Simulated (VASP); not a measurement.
# SnGe5 (P3m1) in VASP: a series of runs

Runs on SnGe5. Level: PBE. Tasks: single point.

Everything below comes from runs of VASP 6.6.1. Logs are shortened: lines on timing, memory, paths and dates and some standing lists are left out, and cuts for length are marked.

## (1) The cell of the first run

It takes space group P3m1 (No. 156, trigonal). Conventional cell: a = 4.156 Å, b = 4.156 Å, c = 10.111 Å, α = 90.00°, β = 90.00°, γ = 120.00°. Ge (site symmetry 3m) has 3 Ge at 2.52 Å and 1 Sn at 2.66 Å within 3.3 Å. Within 3.3 Å of Ge (site symmetry 3m) lie 4 Ge at 2.48 to 2.52 Å. Within 3.3 Å of Ge (site symmetry 3m) lie 1 Ge at 2.46 Å and 3 Sn at 2.59 Å. Ge (site symmetry 3m) has 4 Ge at 2.48 to 2.52 Å within 3.3 Å. Within 3.3 Å of Ge (site symmetry 3m) lie 4 Ge at 2.46 to 2.52 Å. Within 3.4 Å of Sn (site symmetry 3m) lie 4 Ge at 2.59 to 2.66 Å.

## (2) Single point, PBE (volume changed by -3%)

Contents of INCAR:

```
PREC = Accurate
ENCUT = 520
EDIFF = 1E-6
ISMEAR = -1
SIGMA = 0.02
LREAL = F
LASPH = T
NELM = 60
ALGO = Normal
ISIF = 2
LWAVE = F
LCHARG = F
GGA = PE
NBANDS = 51
```

Contents of KPOINTS:

```
regular mesh
0
Gamma
  6 6 2
```

Contents of POSCAR:

```
SnGe5
1.0
    4.1560016442      0.0000000000      0.0000000000
   -2.0780008221      3.5992030020      0.0000000000
    0.0000000000      0.0000000000     10.1106204750
Ge Sn
5 1
Direct
    0.0000000000      0.0000000000     -0.0137062223
    0.6666666667      0.3333333333      0.6658313784
    0.3333333333      0.6666666667      0.3469452632
    0.6666666667      0.3333333333      0.9108861360
    0.3333333333      0.6666666667      0.5907033187
    0.0000000000      0.0000000000      0.2493401259
```

Potentials or basis: VASP PAW PBE potentials, release 64 (Ge_d, Sn_d).

Started as:

```sh
> cat potpaw_PBE.64/Ge_d/POTCAR potpaw_PBE.64/Sn_d/POTCAR > POTCAR
> mpirun -np 1 vasp_std > vasp.out
```

OUTCAR:

```text
PREC = Accurate
   ENCUT = 520
   EDIFF = 1E-6
   ISMEAR = -1
   LREAL = F
   LASPH = T
   NELM = 60
   ISIF = 2
   GGA = PE

 ion  position               nearest neighbor table
   1  0.000  0.000  0.986-   4 2.52   4 2.52   4 2.52   6 2.66
   2  0.667  0.333  0.666-   4 2.48   5 2.52   5 2.52   5 2.52
   3  0.333  0.667  0.347-   5 2.46   6 2.59   6 2.59   6 2.59
   4  0.667  0.333  0.911-   2 2.48   1 2.52   1 2.52   1 2.52
   5  0.333  0.667  0.591-   3 2.46   2 2.52   2 2.52   2 2.52
   6  0.000  0.000  0.249-   3 2.59   3 2.59   3 2.59   1 2.66

  LATTYP: Found a hexagonal cell.
 ALAT       =     4.1560016442
 C/A-ratio  =     2.4327758602

  Lattice vectors:

 A1 = (   4.1560016442,   0.0000000000,   0.0000000000)
 A2 = (  -2.0780008221,   3.5992030020,   0.0000000000)
 A3 = (   0.0000000000,   0.0000000000,  10.1106204750)

Analysis of symmetry for initial positions (statically):
=====================================================================
 Subroutine PRICEL returns:
 Original cell was already a primitive cell.

 Routine SETGRP: Setting up the symmetry group for a
 hexagonal supercell.

 Subroutine GETGRP returns: Found  6 space group operations
 (whereof  6 operations were pure point group operations)
 out of a pool of 24 trial point group operations.

The static configuration has the point symmetry C_3v.

Analysis of symmetry for dynamics (positions and initial velocities):
=====================================================================
 Subroutine PRICEL returns:
 Original cell was already a primitive cell.

 Routine SETGRP: Setting up the symmetry group for a
 hexagonal supercell.

 Subroutine GETGRP returns: Found  6 space group operations
 (whereof  6 operations were pure point group operations)
 out of a pool of 24 trial point group operations.

The dynamic configuration has the point symmetry C_3v.

 Subroutine INISYM returns: Found  6 space group operations
 (whereof  6 operations are pure point group operations),
 and found     1 'primitive' translations

----------------------------------------------------------------------------------------

                                     Primitive cell

  volume of cell :     151.2376

  direct lattice vectors                    reciprocal lattice vectors
     4.156001644  0.000000000  0.000000000     0.240615882  0.138919644  0.000000000
    -2.078000822  3.599203002  0.000000000     0.000000000  0.277839288  0.000000000
     0.000000000  0.000000000 10.110620475     0.000000000  0.000000000  0.098905898

  length of vectors
     4.156001644  4.156001644 10.110620475     0.277839288  0.277839288  0.098905898

  position of ions in fractional coordinates (direct lattice)
     0.000000000  0.000000000  0.986293778
     0.666666667  0.333333333  0.665831378
     0.333333333  0.666666667  0.346945263
     0.666666667  0.333333333  0.910886136
     0.333333333  0.666666667  0.590703319
     0.000000000  0.000000000  0.249340126

  ion indices of the primitive-cell ions
   primitive index   ion index
                 1           1
                 2           2
                 3           3
                 4           4
                 5           5
                 6           6

----------------------------------------------------------------------------------------

 KPOINTS: regular mesh

Automatic generation of k-mesh.
 Grid dimensions read from file:
 generate k-points for:    6    6    2

 Generating k-lattice:

  Cartesian coordinates                     Fractional coordinates (reciprocal lattice)
     0.040102647  0.023153274  0.000000000     0.166666667 -0.000000000  0.000000000
     0.000000000  0.046306548  0.000000000     0.000000000  0.166666667  0.000000000
     0.000000000  0.000000000  0.049452949     0.000000000  0.000000000  0.500000000

  Length of vectors
     0.046306548  0.046306548  0.049452949

  Shift w.r.t. Gamma in fractional coordinates (k-lattice)
     0.000000000  0.000000000  0.000000000

 Subroutine IBZKPT returns following result:
 ===========================================

 Found     14 irreducible k-points:

 Following reciprocal coordinates:
            Coordinates               Weight
  0.000000  0.000000  0.000000      1.000000
  0.166667 -0.000000  0.000000      6.000000
  0.333333 -0.000000  0.000000      6.000000
  0.500000  0.000000  0.000000      3.000000
  0.166667  0.166667  0.000000      6.000000
  0.333333  0.166667  0.000000     12.000000
  0.333333  0.333333  0.000000      2.000000
  0.000000  0.000000  0.500000      1.000000
  0.166667 -0.000000  0.500000      6.000000
  0.333333 -0.000000  0.500000      6.000000
  0.500000  0.000000  0.500000      3.000000
  0.166667  0.166667  0.500000      6.000000
  0.333333  0.166667  0.500000     12.000000
  0.333333  0.333333  0.500000      2.000000
   k-points           NKPTS =     14   k-points in BZ     NKDIM =     14   number of bands    NBANDS=     51
   number of dos      NEDOS =    301   number of ions     NIONS =      6
   total plane-waves  NPLWV =  81920
   dimension x,y,z NGX =    32 NGY =   32 NGZ =   80
   dimension x,y,z NGXF=    64 NGYF=   64 NGZF=  160
   ions per type =               5   1
   NGX,Y,Z   is equivalent  to a cutoff of  12.80, 12.80, 13.15 a.u.
   NGXF,Y,Z  is equivalent  to a cutoff of  25.60, 25.60, 26.31 a.u.
 SYSTEM =  unknown system
   PREC   = accura    normal or accurate (medium, high low for compatibility)
   ISTART =      0    job   : 0-new  1-cont  2-samecut
   ICHARG =      2    charge: 1-file 2-atom 10-const
   ISPIN  =      1    spin polarized calculation?
   LNONCOLLINEAR =      F non collinear calculations
   LSORBIT =      F    spin-orbit coupling
   LASPH  =      T    aspherical Exc in radial PAW
   ENCUT  =  520.0 eV  38.22 Ry    6.18 a.u.   7.73  7.73 18.80*2*pi/ulx,y,z
   NELM   =     60;   NELMIN=  2; NELMDL= -5     # of ELM steps
   EDIFF  = 0.1E-05   stopping-criterion for ELM
   LREAL  =      F    real-space projection
   EDIFFG = 0.1E-04   stopping-criterion for IOM
   NSW    =      0    number of steps for IOM
   IBRION =     -1    ionic relax: 0-MD 1-quasi-New 2-CG
   NFREE  =      0    steps in history (QN), initial steepest desc. (CG)
   ISIF   =      2    stress and relaxation
   ISYM   =      2    0-nonsym 1-usesym 2-fastsym
   POTIM  = 0.5000    time-step for ionic-motion
   TEBEG  =    0.0;   TEEND  =   0.0 temperature during run
   PSTRESS=    0.0 pullay stress
   NELECT =      84.0000    total number of electrons
   NUPDOWN=      -1.0000    fix difference up-down
   EMIN   =  10.00;   EMAX   =-10.00  energy-range for DOS
   EFERMI =   0.00;   METHOD = LEGACY
   ISMEAR =    -1;   SIGMA  =   0.02  broadening in eV -4-tet -1-fermi 0-gaus
   EFERMI_NEDOS =   21; number of points for ismear=-14 and -15
   IALGO  =     38    algorithm
   IMIX   =      4    mixing-type and parameters
     AMIX     =   0.40;   BMIX     =  1.00
     AMIX_MAG =   1.60;   BMIX_MAG =  1.00
  volume/ion in A,a.u.               =      25.21       170.10
  Fermi-wavevector in a.u.,A,eV,Ry     =   1.345699  2.543003 24.638874  1.810906
  Thomas-Fermi vector in A             =   2.473591
   LORBIT       =      0    0 simple, 1 ext, 2 COOP (PROOUT), +10 PAW based schemes
   GGA     = PE    functional components
   LHFCALC =     F    Hartree Fock is set to
   AEXX    =    0.0000 exact exchange contribution
   IVDW    =     0    specifies the selected vdW correction
   LEPSILON=     F    determine dielectric tensor
   LRPA    =     F    only Hartree local field effects (RPA)
 non-spin polarized calculation
  energy-cutoff  :      520.00
  volume of cell :      151.24
 maximum number of plane-waves:      4106
 NGX is ok and might be reduce to    32
   NGX = 15   NGY = 15   NGZ = 37

 number of electron      84.0000025 magnetization

 Free energy of the ion-electron system (eV)
  ---------------------------------------------------
  ext. energy  EPLUGINS =         0.00000000
  ---------------------------------------------------
  free energy    TOTEN  =       -26.14755595 eV

  energy without entropy =      -26.14721184  energy(sigma->0) =      -26.14738390

 E-fermi :   4.8220     XC(G=0):  -9.5784

 val. band max:        4.7547611097   @ k =   0.0000   0.0000   0.5000
 cond. band min:       4.8979674304   @ k =   0.5000   0.0000   0.5000
 fundamental gap:      0.1432063208
 Fermi energy:         4.8220080448

 k-point     1 :       0.0000    0.0000    0.0000
  band No.  band energies     occupation
      1     -19.9476      2.00000
      2     -19.9476      2.00000
      3     -19.9384      2.00000
      4     -19.9366      2.00000
      5     -19.9366      2.00000
      6     -19.8979      2.00000
[... 43 lines left out ...]
     50       8.3447      0.00000
     51       8.7319      0.00000

 k-point     2 :       0.1667   -0.0000    0.0000
  band No.  band energies     occupation
      1     -19.9613      2.00000
      2     -19.9550      2.00000
      3     -19.9432      2.00000
      4     -19.9425      2.00000
      5     -19.9346      2.00000
      6     -19.8893      2.00000
[... 43 lines left out ...]
     50       8.8970      0.00000
     51       9.0148      0.00000

 k-point     3 :       0.3333   -0.0000    0.0000
  band No.  band energies     occupation
      1     -19.9723      2.00000
      2     -19.9630      2.00000
      3     -19.9529      2.00000
      4     -19.9414      2.00000
      5     -19.9393      2.00000
      6     -19.8935      2.00000
[... 43 lines left out ...]
     50       9.7441      0.00000
     51      10.0954      0.00000
[... 487 lines left out ...]
 k-point    13 :       0.3333    0.1667    0.5000
  band No.  band energies     occupation
      1     -19.9766      2.00000
      2     -19.9727      2.00000
      3     -19.9667      2.00000
      4     -19.9394      2.00000
      5     -19.9271      2.00000
      6     -19.8938      2.00000
[... 43 lines left out ...]
     50       9.7641      0.00000
     51      10.1175      0.00000

 k-point    14 :       0.3333    0.3333    0.5000
  band No.  band energies     occupation
      1     -19.9841      2.00000
      2     -19.9755      2.00000
      3     -19.9740      2.00000
      4     -19.9363      2.00000
      5     -19.9253      2.00000
      6     -19.8857      2.00000
[... 43 lines left out ...]
     50      10.2248      0.00000
     51      10.2736      0.00000

------------------------ aborting loop because EDIFF is reached ----------------------------------------

  FORCE on cell =-STRESS in cart. coord.  units (eV):
  Direction    XX          YY          ZZ          XY          YZ          ZX
  --------------------------------------------------------------------------------------
  -------------------------------------------------------------------------------------
  Total        1.6748658      1.6748658      1.5801909      0.0000000      0.0000000      0.0000000
  in kB       17.7431509     17.7431509     16.7401865      0.0000000      0.0000000      0.0000000
  external PRESSURE =      17.4088294 kB  Pullay stress =       0.0000000 kB

 VOLUME and BASIS-vectors are now :
 -----------------------------------------------------------------------------
  energy-cutoff  :      520.00
  volume of cell :      151.24
      direct lattice vectors                 reciprocal lattice vectors
     4.156001644  0.000000000  0.000000000     0.240615882  0.138919644  0.000000000
    -2.078000822  3.599203002  0.000000000     0.000000000  0.277839288  0.000000000
     0.000000000  0.000000000 10.110620475     0.000000000  0.000000000  0.098905898

 POSITION                                       TOTAL-FORCE (eV/Angst)
 -----------------------------------------------------------------------------------
      0.00000      0.00000      9.97204         0.000000      0.000000     -0.006798
      2.07800      1.19973      6.73197        -0.000000      0.000000     -0.022432
     -0.00000      2.39947      3.50783         0.000000     -0.000000      0.012160
      2.07800      1.19973      9.20962        -0.000000     -0.000000      0.019676
     -0.00000      2.39947      5.97238         0.000000      0.000000      0.026008
      0.00000      0.00000      2.52098        -0.000000      0.000000     -0.028615
 -----------------------------------------------------------------------------------
    total drift:                               -0.000000     -0.000001     -0.001450

  FREE ENERGIE OF THE ION-ELECTRON SYSTEM (eV)
  ---------------------------------------------------
  free  energy   TOTEN  =       -26.1475559543 eV

  energy  without entropy=      -26.1472118377  energy(sigma->0) =      -26.14738390
```

Run time: 77 s. Hardware: 1 thread of AMD EPYC 9R45 (Zen 5), shared host; peak memory 0.27 GiB.

Results:

* Free energy: -26.1476 eV
* Pressure: 1.7 GPa
* Largest force: 0.029 eV/Å
* Band gap on the k mesh: zero (band 42 reaches 4.96 eV, above the bottom of band 43 at 4.75 eV)

Forces in eV/Å, atoms in the order of the input:
```
Ge   0.000  0.000 -0.007
Ge   0.000  0.000 -0.022
Ge   0.000  0.000  0.012
Ge   0.000  0.000  0.020
Ge   0.000  0.000  0.026
Sn   0.000  0.000 -0.029
```

Stress tensor (GPa, compression positive):
```
1.77 0.00 0.00
0.00 1.77 0.00
0.00 0.00 1.67
```

Caveat: the cell differs from its parent crystal (volume changed by -3%); spin-orbit coupling is left out, which moves the levels of the heavy elements.

## (3) Single point, PBE

This run uses another cell than the first one, of 25.99 Å³/atom, 1.031 times its volume.

Contents of INCAR:

```
SYSTEM = SnGe5
ALGO = Normal
EDIFF = 1E-7
ENCUT = 520
GGA = PE
ISIF = 2
ISMEAR = -1
LASPH = .True.
LCHARG = .True.
LELF = .True.
LREAL = .False.
LVHAR = .True.
LWAVE = .False.
NBANDS = 51
NELM = 60
PREC = Accurate
SIGMA = 0.02
```

Contents of KPOINTS:

```
k-points
0
Gamma
  6 6 2
  0 0 0
```

Changes to POSCAR since step 2:

```diff
@@ -2,5 +2,5 @@
 1.0
-    4.1560016442      0.0000000000      0.0000000000
-   -2.0780008221      3.5992030020      0.0000000000
-    0.0000000000      0.0000000000     10.1106204750
+    4.1984127535      0.0000000000      0.0000000000
+   -2.0992063768      3.6359321001      0.0000000000
+    0.0000000000      0.0000000000     10.2137971978
 Ge Sn
```

Potentials or basis: VASP PAW PBE potentials, release 64 (Ge_d, Sn_d).

Started as:

```sh
> cat potpaw_PBE.64/Ge_d/POTCAR potpaw_PBE.64/Sn_d/POTCAR > POTCAR
> mpirun -np 1 vasp_std > vasp.out
```

Wall time 86 s (1 thread of AMD EPYC 9R45 (Zen 5), shared host); peak memory 0.28 GiB.

It converged, with:

```yaml
Free_energy: -26.1734 eV
Pressure: 0.0 GPa
Band_gap_on_the_k_mesh: zero (band 42 reaches 4.66 eV, above the bottom of band 43 at 4.47 eV)
```

Forces on the atoms (eV/Å):
```
Ge   0.000  0.000  0.001
Ge   0.000  0.000  0.000
Ge   0.000  0.000 -0.002
Ge   0.000  0.000  0.000
Ge   0.000  0.000 -0.002
Sn   0.000  0.000  0.003
```

Levels at points of the mesh, in eV from the Fermi level:
| k point | band 39 | band 40 | band 41 | band 42 | band 43 | band 44 | band 45 | band 46 |
| --- | --- | --- | --- | --- | --- | --- | --- | --- |
| (0.00, 0.00, 0.00) | -0.84 | -0.84 | -0.31 | 0.17 | 0.24 | 0.24 | 0.88 | 2.54 |
| (0.50, 0.00, 0.00) | -2.67 | -2.56 | -1.81 | -1.42 | 0.79 | 0.96 | 1.32 | 1.84 |
| (0.00, 0.00, 0.50) | -0.60 | -0.60 | -0.28 | -0.03 | -0.03 | 0.22 | 1.42 | 3.05 |
| (0.50, 0.00, 0.50) | -2.59 | -2.23 | -1.13 | -1.08 | 0.04 | 0.91 | 1.41 | 2.61 |

Caveat: spin-orbit coupling is left out, which moves the levels of the heavy elements.
